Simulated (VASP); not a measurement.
Write the native input for VASP 6.6.1 that does the following.

```yaml
Task: single point
Functional: r2SCAN
Potentials_or_basis: VASP PAW PBE potentials, release 64 (Sr_sv, H, C)
Cutoff: 520 eV
k_mesh: 5 × 5 × 3, shifted
Occupations: methfessel-paxton, width 0.1548 eV
Spin: no spin polarisation
Dipole_correction: no
Further_INCAR_settings: ALGO = Normal; EDIFF = 1e-06
```

The system is SrHC.

```
CELL_PARAMETERS angstrom
3.67457 0.00111 0.00140
0.00111 3.59942 0.02322
0.00270 0.04489 7.07327
ATOMIC_POSITIONS crystal
Sr 0.99575 0.50304 0.19864
Sr 0.49002 0.00073 0.80091
H 0.00924 0.99115 0.99311
H 0.49937 0.49688 0.00542
C 0.00163 0.50188 0.70039
C 0.50287 0.00950 0.29855
```

The input as run:

POSCAR

```
SrHC
1.0
    3.6745676000      0.0011094900      0.0013987400
    0.0011094900      3.5994247600      0.0232193700
    0.0027044400      0.0448882800      7.0732689200
Sr H C
2 2 2
Direct
    0.9957480000      0.5030350000      0.1986410000
    0.4900210000      0.0007340000      0.8009060000
    0.0092370000      0.9911530000      0.9931050000
    0.4993740000      0.4968830000      0.0054190000
    0.0016300000      0.5018810000      0.7003870000
    0.5028670000      0.0094980000      0.2985540000
```

INCAR.step1

```
  PREC = Accurate
  ENCUT = 520
  ISMEAR = -5
  SIGMA = 0.1548
  LREAL = False
  LASPH = True
  NELM = 100
  GGA = PE
  ALGO = Normal
  EDIFF = 1E-4
  LWAVE = True
  LCHARG = False
```

INCAR.step2

```
  PREC = Accurate
  ENCUT = 520
  EDIFF = 1E-6
  ISMEAR = 1
  SIGMA = 0.1548
  LREAL = False
  LASPH = True
  NELM = 100
  ALGO = Normal
  ISIF = 2
  LWAVE = False
  LCHARG = False
  METAGGA = R2SCAN
  LMIXTAU = True
  LORBIT = 11
  ISTART = 1
```

KPOINTS

```
Automatic mesh
0
Gamma
  5 5 3
  0.5 0.5 0
```

Potentials or basis: VASP PAW PBE potentials, release 64 (Sr_sv, H, C).

Launch:

```sh
$ cat potpaw_PBE.64/Sr_sv/POTCAR potpaw_PBE.64/H/POTCAR potpaw_PBE.64/C/POTCAR > POTCAR
$ cp INCAR.step1 INCAR
$ mpirun -np 1 vasp_std > vasp.out
$ cp INCAR.step2 INCAR
$ mpirun -np 1 vasp_std > vasp.out
```

Results of the run:

```json
{
 "Pressure": "7.0 GPa",
 "Largest force": "1.457 eV/Å",
 "Band gap on the k mesh": "zero (bands 15 and 16 overlap by 0.73 eV)",
 "Valence electrons inside the program's atomic spheres": "Sr 8.24; H 0.56; C 2.11"
}
```

Caveat: the cell stands under pressure; the PAW data sets were made with another functional, which shifts forces and pressure a little; tetrahedron occupations give inexact forces and stress in metals.

It took 5.5 min on 1 thread of Intel(R) Xeon(R) Platinum 8375C CPU @ 2.90GHz (Ice Lake) (shared host), peak memory 0.25 GiB.
